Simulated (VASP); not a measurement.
MgS, 2 atoms in the cell. The structure is cubic, space group Fm-3m (No. 225). The conventional cell has a = 5.097 Å, b = 5.097 Å, c = 5.097 Å, α = 90.00°, β = 90.00°, γ = 90.00°. Within 3.4 Å of Mg (site symmetry m-3m) lie 6 S at 2.55 Å. Within 3.4 Å of S (site symmetry m-3m) lie 6 Mg at 2.55 Å. 

```yaml
Program: VASP 6.6.1
Task: single point
Functional: r2SCAN
Potentials_or_basis: VASP PAW PBE potentials, release 64 (Mg, S)
Cutoff: 660 eV
k_mesh: 8 × 8 × 8
Occupations: gaussian, width 0.01 eV
Spin: no spin polarisation
Dipole_correction: no
Further_INCAR_settings: ALGO = Normal; EDIFF = 1e-06; NBANDS = 11
```

Potentials or basis: VASP PAW PBE potentials, release 64 (Mg, S).

Run with:

```bash
$ cat potpaw_PBE.64/Mg/POTCAR potpaw_PBE.64/S/POTCAR > POTCAR
$ cp INCAR.step1 INCAR
$ mpirun -np 1 vasp_std > vasp.out
$ cp INCAR.step2 INCAR
$ mpirun -np 1 vasp_std > vasp.out
```

Hardware: 1 thread of Intel Xeon 8481C (shared host).

Task: Estimate the wall time of this run.

Result: Run time: 77 s on 1 thread of Intel Xeon 8481C, on a shared host, peak memory 0.18 GiB. Counts: k points 29.
